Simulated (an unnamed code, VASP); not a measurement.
# One calculation of TaSi2, two programs

```
CELL_PARAMETERS angstrom
4.63657 0.00000 0.00000
-2.31828 4.13957 0.00000
0.00000 0.00000 6.55476
ATOMIC_POSITIONS crystal
Ta 0.50000 0.00000 0.00000
Ta 0.50000 0.50000 0.66667
Ta 0.00000 0.50000 0.33333
Si 0.15827 0.31655 0.00000
Si 0.84173 0.15827 0.66667
Si 0.68345 0.84173 0.33333
Si 0.84173 0.68345 0.00000
Si 0.15827 0.84173 0.66667
Si 0.31655 0.15827 0.33333
```

Change from the starting cell: strain -0.0300 x Voigt [1, 0, 0, 0, 0, 0], atoms carried along.

Alike in both runs: task single point; functional r2SCAN; k mesh 12 × 12 × 6; occupations gaussian, width 0.15 eV; no spin polarisation.

|  | VASP | unnamed code |
| --- | --- | --- |
| version | VASP 6.6.1 | unnamed code |
| potentials or method | VASP PAW PBE potentials, release 64 (Ta_pv, Si) | scalar-relativistic, plane waves, PAW |
| plane-wave cutoff (eV) | 520 | 500 |
| valence electrons in the cell | 57 | 63 |

The unnamed code gave:

| Property | Result |
| --- | --- |
| gap on the k mesh at the Fermi level (eV) | none |
| pressure (GPa) | 6.2 |
| traceless stress, the component that is largest in VASP (GPa) | 6.86 |
| rms of the force components (eV/Å) | 0.069 |

Q: Which values does VASP return?

A: gap on the k mesh at the Fermi level (eV): none; pressure (GPa): 6.5; traceless stress, the component that is largest in VASP (GPa): 6.87; rms of the force components (eV/Å): 0.066.

VASP's potentials were made for PBE, not for r2SCAN. Atom by atom the forces differ by 0.005 eV/Å (rms over components). A gap of «none» marks a metal or a gap that the smearing closes. VASP's potentials hold 57 valence electrons a cell and the unnamed code's 63, so a difference there can come from the potentials and not from the codes.

Spin-orbit coupling is off throughout.

Time and hardware:

|  | VASP | unnamed code |
| --- | --- | --- |
| wall time | not given | 153 s |
| run on | 4 cores (one MPI rank each) | 2 threads |
| processor | virtual AMD Turin | Arm Neoverse N1 |
| launch command | `mpirun -np 4 vasp_std > vasp.out` | `dft run input.yaml --threads 2 --pin off --max-ram 5120MiB --backend cpu --events-out ev --progress --plain --runs-dir out` |

Each time is that of a single run on a shared host, so it is rough. A run may also have computed things that aren't shown. The unnamed code was a development build. These times show the scale of the cost.
